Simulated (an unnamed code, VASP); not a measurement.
**Cu: VASP beside the unnamed code**

File INCAR:

```
SYSTEM = Cu
PREC = Accurate
ENCUT = 520
EDIFF = 1E-6
ISMEAR = -1
SIGMA = 0.1
LREAL = .FALSE.
LASPH = .TRUE.
NELM = 100
ALGO = Normal
ISIF = 2
LWAVE = .FALSE.
LCHARG = .TRUE.
GGA = RE
LELF = .TRUE.
LVHAR = .TRUE.
NBANDS = 24
```

File KPOINTS:

```
regular mesh
0
G
  12 12 16
  0 0 0
```

File POSCAR:

```
Cu
1.0
    4.1617684997      0.0000000000      0.0000000000
   -2.0808842499      3.6041972454      0.0000000000
    0.0000000000      0.0000000000      2.5001421832
Cu
3
Direct
    0.0000000000      1.0000000000      1.0000000000
    0.3333333333      0.6666666667      0.5000000000
    0.6666666667      0.3333333333      0.5000000000
```

Input for the unnamed code:

```yaml
crystal:
  lattice:
    - [4.1617684997, 0.0, 0.0]
    - [-2.0808842499, 3.6041972454, 0.0]
    - [0.0, 0.0, 2.5001421832]
  atoms:
    - { symbol: Cu, position: [0.0, 1.0, 1.0] }
    - { symbol: Cu, position: [0.3333333333, 0.6666666667, 0.5] }
    - { symbol: Cu, position: [0.6666666667, 0.3333333333, 0.5] }
hamiltonian:
  xc: revpbe
  pseudopotentials:
    kind: paw
    paw:
      Cu: "pseudopotentials/Cu.paw"
basis:
  ecutwfc: 420
  fft_grid_basis: typed
kpoints:
  mp_grid: { grid: [12, 12, 16], shift: [0, 0, 0] }
magnetization:
  spin_polarized: false
scf:
  occupations: { method: fermi_dirac, width: 0.1 }
output:
  stress: true
  write_density: true
  write_potential: true
  elf: true
  volumetric_format: npy
```

Alike in both runs: task single point; functional revPBE; k mesh 12 × 12 × 16; occupations fermi-dirac, width 0.1 eV; no spin polarisation.

|  | VASP | unnamed code |
| --- | --- | --- |
| version | VASP 6.6.1 | unnamed code |
| potentials or method | VASP PAW PBE potentials, release 64 (Cu) | plane waves (420 eV) with PAW, scalar-relativistic |
| plane-wave cutoff (eV) | 520 | 420 |
| valence electrons in the cell | 33 | 57 |

The unnamed code gave:

```
pressure (GPa)                                                : 0.0
traceless stress, the component that is largest in VASP (GPa) : -0.26
```

Task: Estimate VASP's values.

Result: Pressure (GPa): 0.8; traceless stress, the component that is largest in VASP (GPa): -0.33.

VASP's potentials were made for PBE, not for revPBE. The functional is the same, so the differences come from potentials, cutoffs and numerics. VASP's potentials hold 33 valence electrons a cell and the unnamed code's 57, so a difference there can come from the potentials and not from the codes.
